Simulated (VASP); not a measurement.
# Al (P6_3/mmc) in VASP: single point with PBEsol

Aim: the single point of Al with PBEsol.

Program: VASP 6.6.1. These are calculated values, not measurements. Logs are shortened: lines on timing, memory, paths and dates and some standing lists are left out, and cuts for length are marked.

### Step 1. The cell of the first run

It takes space group P6_3/mmc (No. 194, hexagonal). The conventional cell has a = 3.863 Å, b = 3.863 Å, c = 6.341 Å, α = 90.00°, β = 90.00°, γ = 120.00°. Al (site symmetry -6m2) has 12 Al at 3.86 to 3.88 Å within 5.1 Å.

### Step 2. Single point, PBEsol

Input file INCAR:

```
ALGO = Normal
EDIFF = 1E-6
ENCUT = 500
GGA = PS
GGA_COMPAT = F
ISIF = 2
ISMEAR = 1
LASPH = T
LCHARG = F
LREAL = F
LWAVE = F
NBANDS = 10
NELM = 120
PREC = Accurate
SIGMA = 0.1
```

Input file KPOINTS:

```
k-points
0
Gamma
  6 6 4
```

Input file POSCAR:

```
Al
1.0
    3.8634830000      0.0000000000      0.0000000000
   -1.9317410000      3.3458740000      0.0000000000
    0.0000000000      0.0000000000      6.3414430000
Al
2
Direct
    0.3333333333      0.6666666667      0.0000690000
    0.6666666667      0.3333333333      0.5000690000
```

Potentials or basis: VASP PAW PBE potentials, release 64 (Al).

Started as:

```
$ cat potpaw_PBE.64/Al/POTCAR > POTCAR
$ mpirun -np 1 vasp_std > vasp.out
```

OUTCAR:

```text
EDIFF = 1E-6
   ENCUT = 500
   GGA = PS
   ISIF = 2
   ISMEAR = 1
   LASPH = T
   LREAL = F
   NELM = 120
   PREC = Accurate

 ion  position               nearest neighbor table
   1  0.333  0.667  0.000-
   2  0.667  0.333  0.500-

  LATTYP: Found a hexagonal cell.
 ALAT       =     3.8634830000
 C/A-ratio  =     1.6413798119

  Lattice vectors:

 A1 = (   3.8634830000,   0.0000000000,   0.0000000000)
 A2 = (  -1.9317410000,   3.3458740000,   0.0000000000)
 A3 = (   0.0000000000,   0.0000000000,   6.3414430000)

Analysis of symmetry for initial positions (statically):
=====================================================================
 Subroutine PRICEL returns:
 Original cell was already a primitive cell.

 Routine SETGRP: Setting up the symmetry group for a
 hexagonal supercell.

 Subroutine GETGRP returns: Found 24 space group operations
 (whereof  6 operations were pure point group operations)
 out of a pool of 24 trial point group operations.

The static configuration has the point symmetry C_3v.
 The point group associated with its full space group is D_6h.

Analysis of symmetry for dynamics (positions and initial velocities):
=====================================================================
 Subroutine PRICEL returns:
 Original cell was already a primitive cell.

 Routine SETGRP: Setting up the symmetry group for a
 hexagonal supercell.

 Subroutine GETGRP returns: Found 24 space group operations
 (whereof  6 operations were pure point group operations)
 out of a pool of 24 trial point group operations.

The dynamic configuration has the point symmetry C_3v.
 The point group associated with its full space group is D_6h.

 Subroutine INISYM returns: Found 24 space group operations
 (whereof  6 operations are pure point group operations),
 and found     1 'primitive' translations

----------------------------------------------------------------------------------------

                                     Primitive cell

  volume of cell :      81.9741

  direct lattice vectors                    reciprocal lattice vectors
     3.863483000  0.000000000  0.000000000     0.258833804  0.149437746  0.000000000
    -1.931741000  3.345874000  0.000000000     0.000000000  0.298875570  0.000000000
     0.000000000  0.000000000  6.341443000     0.000000000  0.000000000  0.157692815

  length of vectors
     3.863483000  3.863482382  6.341443000     0.298875523  0.298875570  0.157692815

  position of ions in fractional coordinates (direct lattice)
     0.333333333  0.666666667  0.000069000
     0.666666667  0.333333333  0.500069000

  ion indices of the primitive-cell ions
   primitive index   ion index
                 1           1
                 2           2

----------------------------------------------------------------------------------------

 KPOINTS: k-points

Automatic generation of k-mesh.
 Grid dimensions read from file:
 generate k-points for:    6    6    4

 Generating k-lattice:

  Cartesian coordinates                     Fractional coordinates (reciprocal lattice)
     0.043138967  0.024906291  0.000000000     0.166666667  0.000000000  0.000000000
     0.000000000  0.049812595  0.000000000     0.000000000  0.166666667  0.000000000
     0.000000000  0.000000000  0.039423204     0.000000000  0.000000000  0.250000000

  Length of vectors
     0.049812587  0.049812595  0.039423204

  Shift w.r.t. Gamma in fractional coordinates (k-lattice)
     0.000000000  0.000000000  0.000000000

 Subroutine IBZKPT returns following result:
 ===========================================

 Found     21 irreducible k-points:

 Following reciprocal coordinates:
            Coordinates               Weight
  0.000000  0.000000  0.000000      1.000000
  0.166667  0.000000  0.000000      6.000000
  0.333333  0.000000  0.000000      6.000000
  0.500000  0.000000  0.000000      3.000000
  0.166667  0.166667  0.000000      6.000000
  0.333333  0.166667  0.000000     12.000000
[... 13 lines left out ...]
  0.333333  0.166667  0.500000     12.000000
  0.333333  0.333333  0.500000      2.000000
   k-points           NKPTS =     21   k-points in BZ     NKDIM =     21   number of bands    NBANDS=     10
   number of dos      NEDOS =    301   number of ions     NIONS =      2
   total plane-waves  NPLWV =  37632
   dimension x,y,z NGX =    28 NGY =   28 NGZ =   48
   dimension x,y,z NGXF=    56 NGYF=   56 NGZF=   96
   ions per type =               2
   NGX,Y,Z   is equivalent  to a cutoff of  12.05, 12.05, 12.58 a.u.
   NGXF,Y,Z  is equivalent  to a cutoff of  24.10, 24.10, 25.17 a.u.
 SYSTEM =  unknown system
   PREC   = accura    normal or accurate (medium, high low for compatibility)
   ISTART =      0    job   : 0-new  1-cont  2-samecut
   ICHARG =      2    charge: 1-file 2-atom 10-const
   ISPIN  =      1    spin polarized calculation?
   LNONCOLLINEAR =      F non collinear calculations
   LSORBIT =      F    spin-orbit coupling
   LASPH  =      T    aspherical Exc in radial PAW
   ENCUT  =  500.0 eV  36.75 Ry    6.06 a.u.   7.04  7.04 11.56*2*pi/ulx,y,z
   NELM   =    120;   NELMIN=  2; NELMDL= -5     # of ELM steps
   EDIFF  = 0.1E-05   stopping-criterion for ELM
   LREAL  =      F    real-space projection
   EDIFFG = 0.1E-04   stopping-criterion for IOM
   NSW    =      0    number of steps for IOM
   IBRION =     -1    ionic relax: 0-MD 1-quasi-New 2-CG
   NFREE  =      0    steps in history (QN), initial steepest desc. (CG)
   ISIF   =      2    stress and relaxation
   ISYM   =      2    0-nonsym 1-usesym 2-fastsym
   POTIM  = 0.5000    time-step for ionic-motion
   TEBEG  =    0.0;   TEEND  =   0.0 temperature during run
   PSTRESS=    0.0 pullay stress
   NELECT =       6.0000    total number of electrons
   NUPDOWN=      -1.0000    fix difference up-down
   EMIN   =  10.00;   EMAX   =-10.00  energy-range for DOS
   EFERMI =   0.00;   METHOD = LEGACY
   ISMEAR =     1;   SIGMA  =   0.10  broadening in eV -4-tet -1-fermi 0-gaus
   EFERMI_NEDOS =   21; number of points for ismear=-14 and -15
   IALGO  =     38    algorithm
   IMIX   =      4    mixing-type and parameters
     AMIX     =   0.40;   BMIX     =  1.00
     AMIX_MAG =   1.60;   BMIX_MAG =  1.00
  volume/ion in A,a.u.               =      40.99       276.59
  Fermi-wavevector in a.u.,A,eV,Ry     =   0.684804  1.294092  6.380543  0.468957
  Thomas-Fermi vector in A             =   1.764563
   LORBIT       =      0    0 simple, 1 ext, 2 COOP (PROOUT), +10 PAW based schemes
   GGA     = PS    functional components
   LHFCALC =     F    Hartree Fock is set to
   AEXX    =    0.0000 exact exchange contribution
   IVDW    =     0    specifies the selected vdW correction
   LEPSILON=     F    determine dielectric tensor
   LRPA    =     F    only Hartree local field effects (RPA)
 non-spin polarized calculation
 Methfessel and Paxton  Order N= 1 SIGMA  =   0.10
  energy-cutoff  :      500.00
  volume of cell :       81.97
 maximum number of plane-waves:      2096
   NGX = 15   NGY = 15   NGZ = 23

 number of electron       6.0000000 magnetization

 Free energy of the ion-electron system (eV)
  ---------------------------------------------------
  ext. energy  EPLUGINS =         0.00000000
  ---------------------------------------------------
  free energy    TOTEN  =        -5.02864062 eV

  energy without entropy =       -5.02792796  energy(sigma->0) =       -5.02840307

 E-fermi :   1.1389     XC(G=0):  -7.3011

 val. band max:        1.0702243098   @ k =   0.3333   0.0000   0.0000
 cond. band min:       1.1594981583   @ k =   0.3333   0.3333   0.2500
 fundamental gap:      0.0892738484
 Fermi energy:         1.1389110572

 k-point     1 :       0.0000    0.0000    0.0000
  band No.  band energies     occupation
      1      -5.1480      2.00000
      2      -2.4842      2.00000
      3      -0.4542      2.00000
      4       6.0222      0.00000
      5       6.0222      0.00000
      6       6.9166      0.00000
      7       6.9166      0.00000
      8       7.0236      0.00000
      9       8.5054      0.00000
     10       9.6396      0.00000

 k-point     2 :       0.1667    0.0000    0.0000
  band No.  band energies     occupation
      1      -4.8027      2.00000
      2      -2.1734      2.00000
      3      -0.1160      2.00000
      4       3.7165      0.00000
      5       5.1718      0.00000
      6       5.5175      0.00000
      7       6.6306      0.00000
      8       6.8601      0.00000
      9       7.9362      0.00000
     10       9.7665      0.00000

 k-point     3 :       0.3333    0.0000    0.0000
  band No.  band energies     occupation
      1      -3.7951      2.00000
      2      -1.4143      2.00000
      3       0.8742      2.00117
      4       1.0702      1.91041
      5       3.1940      0.00000
      6       4.3100      0.00000
      7       4.8782      0.00000
      8       6.2985      0.00000
      9       6.4969      0.00000
     10       8.7568      0.00000

 k-point     4 :       0.5000    0.0000    0.0000
  band No.  band energies     occupation
      1      -2.5823      2.00000
      2      -1.7310      2.00000
      3       0.6606      2.00000
      4       1.5275     -0.00000
      5       2.0484     -0.00000
      6       3.2218      0.00000
      7       4.0038      0.00000
      8       6.0441      0.00000
      9       6.0498      0.00000
     10       8.5940      0.00000
[... 183 lines left out ...]
 k-point    19 :       0.1667    0.1667    0.5000
  band No.  band energies     occupation
      1      -3.2929      2.00000
      2      -3.2929      2.00000
      3       2.5448     -0.00000
      4       2.5448     -0.00000
      5       3.7073      0.00000
      6       3.7073      0.00000
      7       4.4240      0.00000
      8       4.4240      0.00000
      9       8.9223      0.00000
     10       8.9223      0.00000

 k-point    20 :       0.3333    0.1667    0.5000
  band No.  band energies     occupation
      1      -2.1310      2.00000
      2      -2.1310      2.00000
      3       0.6408      2.00000
      4       0.6408      2.00000
      5       2.8446     -0.00000
      6       2.8446     -0.00000
      7       5.1195      0.00000
      8       5.1195      0.00000
      9       8.0378      0.00000
     10       8.0378      0.00000

 k-point    21 :       0.3333    0.3333    0.5000
  band No.  band energies     occupation
      1      -1.4543      2.00000
      2      -1.4543      2.00000
      3       0.6446      2.00000
      4       0.6446      2.00000
      5       1.2431     -0.05792
      6       1.2431     -0.05792
      7       5.6205      0.00000
      8       5.6205      0.00000
      9       8.2054      0.00000
     10       8.2054      0.00000

------------------------ aborting loop because EDIFF is reached ----------------------------------------

  FORCE on cell =-STRESS in cart. coord.  units (eV):
  Direction    XX          YY          ZZ          XY          YZ          ZX
  --------------------------------------------------------------------------------------
  -------------------------------------------------------------------------------------
  Total       -4.3850493     -4.3850482     -4.0740454     -0.0000007     -0.0000000      0.0000000
  in kB      -85.7054380    -85.7054162    -79.6268920     -0.0000128     -0.0000000      0.0000000
  external PRESSURE =     -83.6792487 kB  Pullay stress =       0.0000000 kB

 VOLUME and BASIS-vectors are now :
 -----------------------------------------------------------------------------
  energy-cutoff  :      500.00
  volume of cell :       81.97
      direct lattice vectors                 reciprocal lattice vectors
     3.863483000  0.000000000  0.000000000     0.258833804  0.149437746  0.000000000
    -1.931741000  3.345874000  0.000000000     0.000000000  0.298875570  0.000000000
     0.000000000  0.000000000  6.341443000     0.000000000  0.000000000  0.157692815

 POSITION                                       TOTAL-FORCE (eV/Angst)
 -----------------------------------------------------------------------------------
      0.00000      2.23058      0.00044        -0.000000      0.000000     -0.000000
      1.93174      1.11529      3.17116         0.000000     -0.000000      0.000000
 -----------------------------------------------------------------------------------
    total drift:                               -0.000000      0.000000     -0.000000

  FREE ENERGIE OF THE ION-ELECTRON SYSTEM (eV)
  ---------------------------------------------------
  free  energy   TOTEN  =        -5.0286406193 eV

  energy  without entropy=       -5.0279279643  energy(sigma->0) =       -5.02840307
```

Run time: 20 s. Hardware: 1 thread of AMD EPYC 7R13, shared host; peak memory 0.15 GiB.

Results:

```yaml
Free_energy: -5.0286 eV
Pressure: -8.4 GPa
Band_gap_on_the_k_mesh: zero (band 3 reaches 3.14 eV, above the bottom of band 4 at -0.09 eV)
```

Caveat: the PAW data sets were made with another functional, which shifts forces and pressure a little.
